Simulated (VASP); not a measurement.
A run of VASP 6.6.1:

Contents of INCAR:

```
SYSTEM = InAs
ALGO = Normal
DIPOL = 0.5 0.5 0.388
EDIFF = 1E-6
ENCUT = 400
GGA = PE
GGA_COMPAT = .False.
IDIPOL = 3
ISIF = 2
ISMEAR = 0
IVDW = 12
LASPH = .True.
LCHARG = .False.
LDIPOL = .True.
LREAL = .False.
LWAVE = .False.
NBANDS = 26
NELM = 120
NELMDL = -8
PREC = Accurate
SIGMA = 0.05
```

Contents of KPOINTS:

```
k-points
0
Gamma
  6 6 1
  0 0 0
```

File POSCAR:

```
InAs
1.0
    4.3353547912      0.0000000000      0.0000000000
   -2.1676773956      3.7545273836      0.0000000000
    0.0000000000      0.0000000000     18.8390652132
In As
2 2
Direct
    0.3333333333      0.6666666667      0.2744049425
    1.1111111111      1.2222222222      0.5376628351
    0.6666666667      0.3333333333      0.2388653550
    0.7777777778      1.5555555556      0.5021232476
```

Potentials or basis: VASP PAW PBE potentials, release 64 (In_d, As).

Launch:

```sh
$ cat potpaw_PBE.64/In_d/POTCAR potpaw_PBE.64/As/POTCAR > POTCAR
$ mpirun -np 1 vasp_std > vasp.out
```

Hardware: 1 thread of Intel Xeon 8481C, with other jobs on the host.

Estimate the wall time of this run.

It took 3.8 min on 1 thread of Intel Xeon 8481C, with other jobs on the host, peak memory 0.34 GiB. Counts: scf iterations 25, k points 13.
